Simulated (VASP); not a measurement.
# LuSiN2 (P-3m1) in VASP: notebook, part 2 of 3

VASP 6.6.1. Earlier steps stand in the parts before.

## 5. Single point, PBE

File INCAR:

```
SYSTEM = LuSiN2
PREC     = Accurate       ! precision mode
ENCUT    = 520            ! plane-wave cutoff, eV
EDIFF    = 1E-6           ! SCF threshold, eV
ISMEAR   = 0              ! smearing method
SIGMA    = 0.1            ! smearing width, eV
LREAL    = .False.        ! projectors in reciprocal space
LASPH    = .True.         ! aspherical terms in the spheres
NELM     = 60             ! most SCF steps
ALGO     = Normal         ! electronic algorithm
ISIF     = 2              ! what is computed and relaxed
LWAVE    = .False.        ! write WAVECAR
LCHARG   = .True.         ! write CHGCAR
GGA      = PE             ! functional
LELF     = .True.         ! ELF
LVHAR    = .True.       
NBANDS   = 28             ! bands
```

File KPOINTS:

```
Automatic mesh
0
Gamma
  18 18 8
  0 0 0
```

File POSCAR:

```
LuSiN2
1.0
    2.9318459461      0.0000000000      0.0000000000
   -1.4659229731      2.5390530693      0.0000000000
    0.0000000000      0.0000000000      5.5247682314
Lu Si N
1 1 2
Direct
    0.0000000000      0.0000000000      0.5000000000
    0.0000000000      0.0000000000      0.0000000000
    0.6666666667      0.3333333333      0.1839900685
    0.3333333333      0.6666666667      0.8160099315
```

Potentials or basis: VASP PAW PBE potentials, release 64 (Lu, Si, N).

Launch:

```bash
$ cat potpaw_PBE.64/Lu/POTCAR potpaw_PBE.64/Si/POTCAR potpaw_PBE.64/N/POTCAR > POTCAR
$ mpirun -np 1 vasp_std > vasp.out
```

OUTCAR:

```text
SYSTEM = LuSiN2
   PREC = Accurate
   ENCUT = 520
   EDIFF = 1E-6
   ISMEAR = 0
   LREAL = .False.
   LASPH = .True.
   NELM = 60
   ISIF = 2
   GGA = PE

 ion  position               nearest neighbor table
   1  0.000  0.000  0.500-   3 2.43   4 2.43   3 2.43   4 2.43   3 2.43   4 2.43   2 2.76   2 2.76

   2  0.000  0.000  0.000-   3 1.97   4 1.97   3 1.97   4 1.97   3 1.97   4 1.97   1 2.76   1 2.76

   3  0.667  0.333  0.184-   2 1.97   2 1.97   2 1.97   1 2.43   1 2.43   1 2.43
   4  0.333  0.667  0.816-   2 1.97   2 1.97   2 1.97   1 2.43   1 2.43   1 2.43

  LATTYP: Found a hexagonal cell.
 ALAT       =     2.9318459461
 C/A-ratio  =     1.8843992259

  Lattice vectors:

 A1 = (   2.9318459461,   0.0000000000,   0.0000000000)
 A2 = (  -1.4659229731,   2.5390530693,   0.0000000000)
 A3 = (   0.0000000000,   0.0000000000,   5.5247682314)

Analysis of symmetry for initial positions (statically):
=====================================================================
 Subroutine PRICEL returns:
 Original cell was already a primitive cell.

 Routine SETGRP: Setting up the symmetry group for a
 hexagonal supercell.

 Subroutine GETGRP returns: Found 12 space group operations
 (whereof 12 operations were pure point group operations)
 out of a pool of 24 trial point group operations.

The static configuration has the point symmetry D_3d.

Analysis of symmetry for dynamics (positions and initial velocities):
=====================================================================
 Subroutine PRICEL returns:
 Original cell was already a primitive cell.

 Routine SETGRP: Setting up the symmetry group for a
 hexagonal supercell.

 Subroutine GETGRP returns: Found 12 space group operations
 (whereof 12 operations were pure point group operations)
 out of a pool of 24 trial point group operations.

The dynamic configuration has the point symmetry D_3d.

 Subroutine INISYM returns: Found 12 space group operations
 (whereof 12 operations are pure point group operations),
 and found     1 'primitive' translations

----------------------------------------------------------------------------------------

                                     Primitive cell

  volume of cell :      41.1270

  direct lattice vectors                    reciprocal lattice vectors
     2.931845946  0.000000000  0.000000000     0.341082041  0.196923808  0.000000000
    -1.465922973  2.539053069  0.000000000     0.000000000  0.393847617  0.000000000
     0.000000000  0.000000000  5.524768231     0.000000000  0.000000000  0.181003068

  length of vectors
     2.931845946  2.931845946  5.524768231     0.393847617  0.393847617  0.181003068

  position of ions in fractional coordinates (direct lattice)
     0.000000000  0.000000000  0.500000000
     0.000000000  0.000000000  0.000000000
     0.666666667  0.333333333  0.183990069
     0.333333333  0.666666667  0.816009931

  ion indices of the primitive-cell ions
   primitive index   ion index
                 1           1
                 2           2
                 3           3
                 4           4

----------------------------------------------------------------------------------------

 KPOINTS: Automatic mesh

Automatic generation of k-mesh.
 Grid dimensions read from file:
 generate k-points for:   18   18    8

 Generating k-lattice:

  Cartesian coordinates                     Fractional coordinates (reciprocal lattice)
     0.018949002  0.010940212  0.000000000     0.055555556  0.000000000  0.000000000
     0.000000000  0.021880423  0.000000000     0.000000000  0.055555556  0.000000000
     0.000000000  0.000000000  0.022625384     0.000000000  0.000000000  0.125000000

  Length of vectors
     0.021880423  0.021880423  0.022625384

  Shift w.r.t. Gamma in fractional coordinates (k-lattice)
     0.000000000  0.000000000  0.000000000

 Subroutine IBZKPT returns following result:
 ===========================================

 Found    266 irreducible k-points:

 Following reciprocal coordinates:
            Coordinates               Weight
  0.000000  0.000000  0.000000      1.000000
  0.055556  0.000000  0.000000      6.000000
  0.111111  0.000000  0.000000      6.000000
  0.166667  0.000000  0.000000      6.000000
  0.222222  0.000000  0.000000      6.000000
  0.277778  0.000000  0.000000      6.000000
[... 16 lines left out ...]
  0.333333  0.111111  0.000000     12.000000
  0.388889  0.111111  0.000000     12.000000
 [... further k-points ...]
   k-points           NKPTS =    266   k-points in BZ     NKDIM =    266   number of bands    NBANDS=     28
   number of dos      NEDOS =    301   number of ions     NIONS =      4
   total plane-waves  NPLWV =  24192
   dimension x,y,z NGX =    24 NGY =   24 NGZ =   42
   dimension x,y,z NGXF=    48 NGYF=   48 NGZF=   84
   ions per type =               1   1   2
   NGX,Y,Z   is equivalent  to a cutoff of  13.61, 13.61, 12.64 a.u.
   NGXF,Y,Z  is equivalent  to a cutoff of  27.22, 27.22, 25.28 a.u.
 SYSTEM =  LuSiN2
   PREC   = accura    normal or accurate (medium, high low for compatibility)
   ISTART =      0    job   : 0-new  1-cont  2-samecut
   ICHARG =      2    charge: 1-file 2-atom 10-const
   ISPIN  =      1    spin polarized calculation?
   LNONCOLLINEAR =      F non collinear calculations
   LSORBIT =      F    spin-orbit coupling
   LASPH  =      T    aspherical Exc in radial PAW
   ENCUT  =  520.0 eV  38.22 Ry    6.18 a.u.   5.45  5.45 10.27*2*pi/ulx,y,z
   NELM   =     60;   NELMIN=  2; NELMDL= -5     # of ELM steps
   EDIFF  = 0.1E-05   stopping-criterion for ELM
   LREAL  =      F    real-space projection
   EDIFFG = 0.1E-04   stopping-criterion for IOM
   NSW    =      0    number of steps for IOM
   IBRION =     -1    ionic relax: 0-MD 1-quasi-New 2-CG
   NFREE  =      0    steps in history (QN), initial steepest desc. (CG)
   ISIF   =      2    stress and relaxation
   ISYM   =      2    0-nonsym 1-usesym 2-fastsym
   POTIM  = 0.5000    time-step for ionic-motion
   TEBEG  =    0.0;   TEEND  =   0.0 temperature during run
   PSTRESS=    0.0 pullay stress
   NELECT =      39.0000    total number of electrons
   NUPDOWN=      -1.0000    fix difference up-down
   EMIN   =  10.00;   EMAX   =-10.00  energy-range for DOS
   EFERMI =   0.00;   METHOD = LEGACY
   ISMEAR =     0;   SIGMA  =   0.10  broadening in eV -4-tet -1-fermi 0-gaus
   EFERMI_NEDOS =   21; number of points for ismear=-14 and -15
   IALGO  =     38    algorithm
   IMIX   =      4    mixing-type and parameters
     AMIX     =   0.40;   BMIX     =  1.00
     AMIX_MAG =   1.60;   BMIX_MAG =  1.00
  volume/ion in A,a.u.               =      10.28        69.38
  Fermi-wavevector in a.u.,A,eV,Ry     =   1.608375  3.039388 35.196514  2.586871
  Thomas-Fermi vector in A             =   2.704255
   LORBIT       =      0    0 simple, 1 ext, 2 COOP (PROOUT), +10 PAW based schemes
   GGA     = PE    functional components
   LHFCALC =     F    Hartree Fock is set to
   AEXX    =    0.0000 exact exchange contribution
   IVDW    =     0    specifies the selected vdW correction
   LEPSILON=     F    determine dielectric tensor
   LRPA    =     F    only Hartree local field effects (RPA)
 non-spin polarized calculation
 Gauss-broadening in eV      SIGMA  =   0.10
  energy-cutoff  :      520.00
  volume of cell :       41.13
 maximum number of plane-waves:      1138
 NGX is ok and might be reduce to    24

 number of electron      39.0000001 magnetization

 Free energy of the ion-electron system (eV)
  ---------------------------------------------------
  ext. energy  EPLUGINS =         0.00000000
  ---------------------------------------------------
  free energy    TOTEN  =       -29.55483593 eV

  energy without entropy =      -29.54958712  energy(sigma->0) =      -29.55221153

 E-fermi :   8.3428     XC(G=0): -12.9220

 val. band max:        8.3395336243   @ k =   0.3333   0.1667   0.5000
 cond. band min:       8.3469911194   @ k =  -0.1667   0.5000   0.2500
 fundamental gap:      0.0074574951
 Fermi energy:         8.3427844284

 k-point     1 :       0.0000    0.0000    0.0000
  band No.  band energies     occupation
      1     -47.6172      2.00000
      2     -18.6592      2.00000
      3     -17.5974      2.00000
      4     -17.5974      2.00000
      5     -10.9120      2.00000
      6      -6.8041      2.00000
[... 20 lines left out ...]
     27      15.9131      0.00000
[... 691 lines left out ...]
      6      -6.8318      2.00000
[... 20 lines left out ...]
     27      18.4169      0.00000
     28      18.9322      0.00000

 [... further k-points ...]
[... 5 lines left out ...]
  --------------------------------------------------------------------------------------
  -------------------------------------------------------------------------------------
  Total        0.1943075      0.1943075      0.2015919     -0.0000000      0.0000000     -0.0000000
  in kB        7.5696050      7.5696050      7.8533823     -0.0000000      0.0000000     -0.0000000
  external PRESSURE =       7.6641974 kB  Pullay stress =       0.0000000 kB

 VOLUME and BASIS-vectors are now :
 -----------------------------------------------------------------------------
  energy-cutoff  :      520.00
  volume of cell :       41.13
      direct lattice vectors                 reciprocal lattice vectors
     2.931845946  0.000000000  0.000000000     0.341082041  0.196923808  0.000000000
    -1.465922973  2.539053069  0.000000000     0.000000000  0.393847617  0.000000000
     0.000000000  0.000000000  5.524768231     0.000000000  0.000000000  0.181003068

 POSITION                                       TOTAL-FORCE (eV/Angst)
 -----------------------------------------------------------------------------------
      0.00000      0.00000      2.76238         0.000000      0.000000      0.000000
      0.00000      0.00000      0.00000         0.000000      0.000000      0.000000
      1.46592      0.84635      1.01650        -0.000000      0.000000     -0.041641
     -0.00000      1.69270      4.50827         0.000000     -0.000000      0.041641
 -----------------------------------------------------------------------------------
    total drift:                                0.000000      0.000000      0.000000

  FREE ENERGIE OF THE ION-ELECTRON SYSTEM (eV)
  ---------------------------------------------------
  free  energy   TOTEN  =       -29.5548359279 eV

  energy  without entropy=      -29.5495871236  energy(sigma->0) =      -29.55221153
```

Run time: 1.8 min. Hardware: 1 thread of Intel Xeon 6975P-C (Granite Rapids), shared host; peak memory 0.42 GiB.

What came out:

```yaml
Free_energy: -29.5548 eV
Pressure: 0.8 GPa
Largest_force: 0.042 eV/Å
Band_gap_on_the_k_mesh: zero (an odd number of electrons rules out a gap without spin polarisation)
```

Forces on the atoms (eV/Å):
```
Lu   0.000  0.000  0.000
Si   0.000  0.000  0.000
N    0.000  0.000 -0.042
N    0.000  0.000  0.042
```

Levels at points of the mesh, in eV from the Fermi level:
```csv
k point,band 18,band 19,band 20,band 21,band 22,band 23
"(0.00, 0.00, 0.00)",-2.23,-1.95,-1.28,2.23,3.13,3.13
"(0.50, 0.00, 0.00)",-3.81,-3.32,-1.74,3.41,4.53,5.37
"(0.00, 0.00, 0.50)",-2.81,-2.81,-0.03,2.90,2.90,3.69
"(0.50, 0.00, 0.50)",-2.68,-2.54,-1.54,2.50,4.09,5.70
```

Caveat: spin-orbit coupling is left out, which moves the levels of the heavy elements; an odd number of electrons without spin polarisation forces a metal; a magnetic or distorted state may lie lower.

(Continued in part 3 of 3.)

The gap in the log of VASP goes by the Fermi energy; the results here count the filled bands.